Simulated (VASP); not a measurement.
# Ba (Cmce) in VASP: single point with r2SCAN

Aim: the single point of Ba with r2SCAN.

All numbers are computed with VASP 6.6.1; they aren't measurements. Logs are shortened: lines on timing, memory, paths and dates and some standing lists are left out, and cuts for length are marked.

## (1) The cell of the first run

The structure is orthorhombic, space group Cmce (No. 64). The conventional cell has a = 8.492 Å, b = 5.612 Å, c = 11.447 Å, α = 90.00°, β = 90.00°, γ = 90.00°. Within 4.2 Å of Ba (site symmetry m) lie 3 Ba at 3.16 to 4.14 Å.

## (2) Single point, r2SCAN

File POSCAR:

```
Ba
1.0
    4.2458058561     -2.8061528711      0.0000000000
    4.2458058561      2.8061528711      0.0000000000
    0.0000000000      0.0000000000     11.4469969049
Ba
4
Direct
    0.8500000000      0.1500000000      0.1170000000
    0.6500000000      0.3500000000      0.6170000000
    0.1500000000      0.8500000000      0.8830000000
    0.3500000000      0.6500000000      0.3830000000
```

File INCAR.step1:

```
ALGO = Normal
EDIFF = 1E-5
ENCUT = 550
GGA = PE
GGA_COMPAT = F
ISMEAR = 0
LASPH = T
LCHARG = F
LREAL = F
LWAVE = T
NBANDS = 28
NELM = 120
PREC = Accurate
SIGMA = 0.1
```

File INCAR.step2:

```
ALGO = Normal
EDIFF = 1E-6
ENCUT = 550
GGA_COMPAT = F
ISIF = 2
ISMEAR = 0
ISTART = 1
LASPH = T
LCHARG = T
LELF = T
LMIXTAU = T
LREAL = F
LVHAR = T
LWAVE = F
METAGGA = R2SCAN
NBANDS = 28
NELM = 120
PREC = Accurate
SIGMA = 0.1
```

File KPOINTS:

```
k-points
0
Gamma
  4 4 2
```

Potentials or basis: VASP PAW PBE potentials, release 64 (Ba_sv).

Launch:

```
> cat potpaw_PBE.64/Ba_sv/POTCAR > POTCAR
> cp INCAR.step1 INCAR
> mpirun -np 1 vasp_std > vasp.out
> cp INCAR.step2 INCAR
> mpirun -np 1 vasp_std > vasp.out
```

OUTCAR:

```text
EDIFF = 1E-6
   ENCUT = 550
   ISIF = 2
   ISMEAR = 0
   ISTART = 1
   LASPH = T
   LREAL = F
   METAGGA = R2SCAN
   NELM = 120
   PREC = Accurate

 ion  position               nearest neighbor table
   1  0.850  0.150  0.117-   3 3.16   4 4.14   4 4.14
   2  0.650  0.350  0.617-   4 3.16   3 4.14   3 4.14
   3  0.150  0.850  0.883-   1 3.16   2 4.14   2 4.14
   4  0.350  0.650  0.383-   2 3.16   1 4.14   1 4.14

  LATTYP: Found a base centered orthorhombic cell.
 ALAT       =     5.6123057422
 B/A-ratio  =     1.5130344109
 C/A-ratio  =     2.0396246090

  Lattice vectors:

 A1 = (  -4.2458058561,  -2.8061528711,   0.0000000000)
 A2 = (   4.2458058561,  -2.8061528711,   0.0000000000)
 A3 = (   0.0000000000,   0.0000000000,  11.4469969049)

Analysis of symmetry for initial positions (statically):
=====================================================================
 Subroutine PRICEL returns:
 Original cell was already a primitive cell.

 Routine SETGRP: Setting up the symmetry group for a
 base centered orthorhombic supercell.

 Subroutine GETGRP returns: Found  8 space group operations
 (whereof  4 operations were pure point group operations)
 out of a pool of  8 trial point group operations.

The static configuration has the point symmetry C_2h.
 The point group associated with its full space group is D_2h.

Analysis of symmetry for dynamics (positions and initial velocities):
=====================================================================
 Subroutine PRICEL returns:
 Original cell was already a primitive cell.

 Routine SETGRP: Setting up the symmetry group for a
 base centered orthorhombic supercell.

 Subroutine GETGRP returns: Found  8 space group operations
 (whereof  4 operations were pure point group operations)
 out of a pool of  8 trial point group operations.

The dynamic configuration has the point symmetry C_2h.
 The point group associated with its full space group is D_2h.

 Subroutine INISYM returns: Found  8 space group operations
 (whereof  4 operations are pure point group operations),
 and found     1 'primitive' translations

----------------------------------------------------------------------------------------

                                     Primitive cell

  volume of cell :     272.7677

  direct lattice vectors                    reciprocal lattice vectors
     4.245805856 -2.806152871  0.000000000     0.117763274 -0.178179886  0.000000000
     4.245805856  2.806152871  0.000000000     0.117763274  0.178179886  0.000000000
     0.000000000  0.000000000 11.446996905     0.000000000  0.000000000  0.087359157

  length of vectors
     5.089338002  5.089338002 11.446996905     0.213579636  0.213579636  0.087359157

  position of ions in fractional coordinates (direct lattice)
     0.850000000  0.150000000  0.117000000
     0.650000000  0.350000000  0.617000000
     0.150000000  0.850000000  0.883000000
     0.350000000  0.650000000  0.383000000

  ion indices of the primitive-cell ions
   primitive index   ion index
                 1           1
                 2           2
                 3           3
                 4           4

----------------------------------------------------------------------------------------

 KPOINTS: k-points

Automatic generation of k-mesh.
 Grid dimensions read from file:
 generate k-points for:    4    4    2

 Generating k-lattice:

  Cartesian coordinates                     Fractional coordinates (reciprocal lattice)
     0.029440819 -0.044544972  0.000000000     0.250000000 -0.000000000  0.000000000
     0.029440819  0.044544972  0.000000000    -0.000000000  0.250000000  0.000000000
     0.000000000  0.000000000  0.043679579     0.000000000  0.000000000  0.500000000

  Length of vectors
     0.053394909  0.053394909  0.043679579

  Shift w.r.t. Gamma in fractional coordinates (k-lattice)
     0.000000000  0.000000000  0.000000000

 Subroutine IBZKPT returns following result:
 ===========================================

 Found     14 irreducible k-points:

 Following reciprocal coordinates:
            Coordinates               Weight
  0.000000  0.000000  0.000000      1.000000
  0.250000  0.000000  0.000000      4.000000
  0.500000  0.000000  0.000000      2.000000
  0.250000  0.250000  0.000000      2.000000
  0.500000  0.250000  0.000000      4.000000
 -0.250000  0.250000  0.000000      2.000000
  0.500000  0.500000  0.000000      1.000000
  0.000000  0.000000  0.500000      1.000000
  0.250000  0.000000  0.500000      4.000000
  0.500000  0.000000  0.500000      2.000000
  0.250000  0.250000  0.500000      2.000000
  0.500000  0.250000  0.500000      4.000000
 -0.250000  0.250000  0.500000      2.000000
  0.500000  0.500000  0.500000      1.000000
   k-points           NKPTS =     14   k-points in BZ     NKDIM =     14   number of bands    NBANDS=     28
   number of dos      NEDOS =    301   number of ions     NIONS =      4
   total plane-waves  NPLWV = 144000
   dimension x,y,z NGX =    40 NGY =   40 NGZ =   90
   dimension x,y,z NGXF=    80 NGYF=   80 NGZF=  180
   ions per type =               4
   NGX,Y,Z   is equivalent  to a cutoff of  13.07, 13.07, 13.07 a.u.
   NGXF,Y,Z  is equivalent  to a cutoff of  26.13, 26.13, 26.14 a.u.
 SYSTEM =  unknown system
   PREC   = accura    normal or accurate (medium, high low for compatibility)
   ISTART =      1    job   : 0-new  1-cont  2-samecut
   ICHARG =      0    charge: 1-file 2-atom 10-const
   ISPIN  =      1    spin polarized calculation?
   LNONCOLLINEAR =      F non collinear calculations
   LSORBIT =      F    spin-orbit coupling
   LASPH  =      T    aspherical Exc in radial PAW
   ENCUT  =  550.0 eV  40.42 Ry    6.36 a.u.   9.73  9.73 21.89*2*pi/ulx,y,z
   NELM   =    120;   NELMIN=  2; NELMDL=  0     # of ELM steps
   EDIFF  = 0.1E-05   stopping-criterion for ELM
   LREAL  =      F    real-space projection
   EDIFFG = 0.1E-04   stopping-criterion for IOM
   NSW    =      0    number of steps for IOM
   IBRION =     -1    ionic relax: 0-MD 1-quasi-New 2-CG
   NFREE  =      0    steps in history (QN), initial steepest desc. (CG)
   ISIF   =      2    stress and relaxation
   ISYM   =      2    0-nonsym 1-usesym 2-fastsym
   POTIM  = 0.5000    time-step for ionic-motion
   TEBEG  =    0.0;   TEEND  =   0.0 temperature during run
   PSTRESS=    0.0 pullay stress
   NELECT =      40.0000    total number of electrons
   NUPDOWN=      -1.0000    fix difference up-down
   EMIN   =  10.00;   EMAX   =-10.00  energy-range for DOS
   EFERMI =   0.00;   METHOD = LEGACY
   ISMEAR =     0;   SIGMA  =   0.10  broadening in eV -4-tet -1-fermi 0-gaus
   EFERMI_NEDOS =   21; number of points for ismear=-14 and -15
   IALGO  =     38    algorithm
   IMIX   =      4    mixing-type and parameters
     AMIX     =   0.40;   BMIX     =  1.00
     AMIX_MAG =   1.60;   BMIX_MAG =  1.00
  volume/ion in A,a.u.               =      68.19       460.18
  Fermi-wavevector in a.u.,A,eV,Ry     =   0.863304  1.631408 10.140341  0.745294
  Thomas-Fermi vector in A             =   1.981234
   LORBIT       =      0    0 simple, 1 ext, 2 COOP (PROOUT), +10 PAW based schemes
   METAGGA = R2SCAN    functional components
   LHFCALC =     F    Hartree Fock is set to
   AEXX    =    0.0000 exact exchange contribution
   IVDW    =     0    specifies the selected vdW correction
   LEPSILON=     F    determine dielectric tensor
   LRPA    =     F    only Hartree local field effects (RPA)
 non-spin polarized calculation
 Gauss-broadening in eV      SIGMA  =   0.10
  energy-cutoff  :      550.00
  volume of cell :      272.77
 maximum number of plane-waves:      8014
 NGX is ok and might be reduce to    40

 number of electron      40.0000000 magnetization

 Free energy of the ion-electron system (eV)
  ---------------------------------------------------
  ext. energy  EPLUGINS =         0.00000000
  ---------------------------------------------------
  free energy    TOTEN  =      -103.71226916 eV

  energy without entropy =     -103.67982778  energy(sigma->0) =     -103.69604847

 E-fermi :   1.3348     XC(G=0):  -7.5229

 val. band max:        1.3206727200   @ k =  -0.2500   0.2500   0.0000
 cond. band min:       1.3445259446   @ k =   0.5000   0.5000   0.0000
 fundamental gap:      0.0238532247
 Fermi energy:         1.3348042434

 k-point     1 :       0.0000    0.0000    0.0000
  band No.  band energies     occupation
      1     -29.0596      2.00000
      2     -29.0260      2.00000
      3     -28.7491      2.00000
      4     -28.7127      2.00000
      5     -14.7671      2.00000
      6     -14.6575      2.00000
[... 20 lines left out ...]
     27       3.1167      0.00000
     28       3.5508      0.00000

 k-point     2 :       0.2500    0.0000    0.0000
  band No.  band energies     occupation
      1     -29.0513      2.00000
      2     -29.0275      2.00000
      3     -28.7443      2.00000
      4     -28.7185      2.00000
      5     -14.7582      2.00000
      6     -14.6839      2.00000
[... 20 lines left out ...]
     27       3.1644      0.00000
     28       3.2192      0.00000

 k-point     3 :       0.5000    0.0000    0.0000
  band No.  band energies     occupation
      1     -29.0359      2.00000
      2     -29.0359      2.00000
      3     -28.7319      2.00000
      4     -28.7319      2.00000
      5     -14.7308      2.00000
      6     -14.7308      2.00000
[... 20 lines left out ...]
     27       3.1906      0.00000
     28       3.1906      0.00000

 k-point     4 :       0.2500    0.2500    0.0000
  band No.  band energies     occupation
      1     -29.0554      2.00000
      2     -29.0233      2.00000
      3     -28.7469      2.00000
      4     -28.7122      2.00000
      5     -14.7598      2.00000
      6     -14.6630      2.00000
[... 268 lines left out ...]
     27       3.4185      0.00000
     28       3.4185      0.00000

 k-point    13 :      -0.2500    0.2500    0.5000
  band No.  band energies     occupation
      1     -29.0359      2.00000
      2     -29.0359      2.00000
      3     -28.7319      2.00000
      4     -28.7319      2.00000
      5     -14.7269      2.00000
      6     -14.7269      2.00000
[... 20 lines left out ...]
     27       3.0388      0.00000
     28       3.0388      0.00000

 k-point    14 :       0.5000    0.5000    0.5000
  band No.  band energies     occupation
      1     -29.0367      2.00000
      2     -29.0367      2.00000
      3     -28.7273      2.00000
      4     -28.7273      2.00000
      5     -14.7131      2.00000
      6     -14.7131      2.00000
[... 20 lines left out ...]
     27       4.4378      0.00000
     28       4.4403      0.00000

------------------------ aborting loop because EDIFF is reached ----------------------------------------

  FORCE on cell =-STRESS in cart. coord.  units (eV):
  Direction    XX          YY          ZZ          XY          YZ          ZX
  --------------------------------------------------------------------------------------
  -------------------------------------------------------------------------------------
  Total       -5.2418655      0.6284890      6.2453786      0.0000000     -0.0000000      0.0000000
  in kB      -30.7895569      3.6916051     36.6839701      0.0000000     -0.0000000      0.0000000
  external PRESSURE =       3.1953394 kB  Pullay stress =       0.0000000 kB

 VOLUME and BASIS-vectors are now :
 -----------------------------------------------------------------------------
  energy-cutoff  :      550.00
  volume of cell :      272.77
      direct lattice vectors                 reciprocal lattice vectors
     4.245805856 -2.806152871  0.000000000     0.117763274 -0.178179886  0.000000000
     4.245805856  2.806152871  0.000000000     0.117763274  0.178179886  0.000000000
     0.000000000  0.000000000 11.446996905     0.000000000  0.000000000  0.087359157

 POSITION                                       TOTAL-FORCE (eV/Angst)
 -----------------------------------------------------------------------------------
      4.24581     -1.96431      1.33930         0.000000      1.120357      1.211621
      4.24581     -0.84185      7.06280         0.000000     -1.120357      1.211621
      4.24581      1.96431     10.10770         0.000000     -1.120357     -1.211621
      4.24581      0.84185      4.38420         0.000000      1.120357     -1.211621
 -----------------------------------------------------------------------------------
    total drift:                                0.000000     -0.000000      0.000000

  FREE ENERGIE OF THE ION-ELECTRON SYSTEM (eV)
  ---------------------------------------------------
  free  energy   TOTEN  =      -103.7122691554 eV

  energy  without entropy=     -103.6798277838  energy(sigma->0) =     -103.69604847
```

It took 8 min on 1 thread of Intel Xeon 8481C, shared host; peak memory 0.44 GiB.

Results:

* Free energy: -103.7123 eV
* Pressure: 0.3 GPa
* Largest force: 1.650 eV/Å
* Band gap on the k mesh: zero (bands 20 and 21 overlap by 0.03 eV)

Forces in eV/Å, atoms in the order of the input:
```
Ba   0.000  1.120  1.212
Ba   0.000 -1.120  1.212
Ba   0.000 -1.120 -1.212
Ba   0.000  1.120 -1.212
```

Stress tensor (GPa, compression positive):
```
-3.08  0.00  0.00
 0.00  0.37  0.00
 0.00  0.00  3.67
```

Caveat: the stress differs along the axes, from -3 to 4 GPa; the PAW data sets were made with another functional, which shifts forces and pressure a little; spin-orbit coupling is left out, which moves the levels of the heavy elements.

The gap in the log of VASP goes by the Fermi energy; the results here count the filled bands.